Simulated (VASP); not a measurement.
Here is a VASP 6.6.1 calculation.

INCAR

```
SYSTEM = Ga
PREC = Accurate ; ENCUT = 400
EDIFF = 1E-8 ; ISMEAR = -1
SIGMA = 0.05 ; LREAL = .False.
LASPH = .True. ; NELM = 120
ALGO = Normal ; ISIF = 2
LWAVE = .False. ; LCHARG = .False.
GGA = PE ; LEFG = .True.
NBANDS = 34 ; GGA_COMPAT = .False.
```

File KPOINTS:

```
Automatic mesh
0
Gamma
  9 9 8
  0 0 0
```

Contents of POSCAR:

```
Ga
1.0
    2.2327965000     -3.7841760000      0.0000000000
    2.2327965000      3.7841760000      0.0000000000
    0.0000000000      0.0000000000      4.5167000000
Ga
4
Direct
    0.1525000000      0.8475000000      0.0785000000
    0.6525000000      0.3475000000      0.4215000000
    0.8475000000      0.1525000000      0.9215000000
    0.3475000000      0.6525000000      0.5785000000
```

Potentials or basis: VASP PAW PBE potentials, release 64 (Ga_d).

Command:

```bash
$ cat potpaw_PBE.64/Ga_d/POTCAR > POTCAR
$ mpirun -np 1 vasp_std > vasp.out
```

(1) Estimate the pressure.

(2) Estimate the largest force.

Results:

(1) 3.3 GPa.

(2) 0.484 eV/Å.

Caveat: the cell differs from its parent crystal (equal xx and yy strain of -1 %); the cell stands under pressure; without QUAD_EFG the Cq values of the log hold for a quadrupole moment of 1 mb, not for the nuclei.

Cost: the VASP run behind this (4 atoms in its input) took 4.8 min of wall time on one MPI rank of virtual AMD Turin. The host was shared with other jobs, which can slow a run.
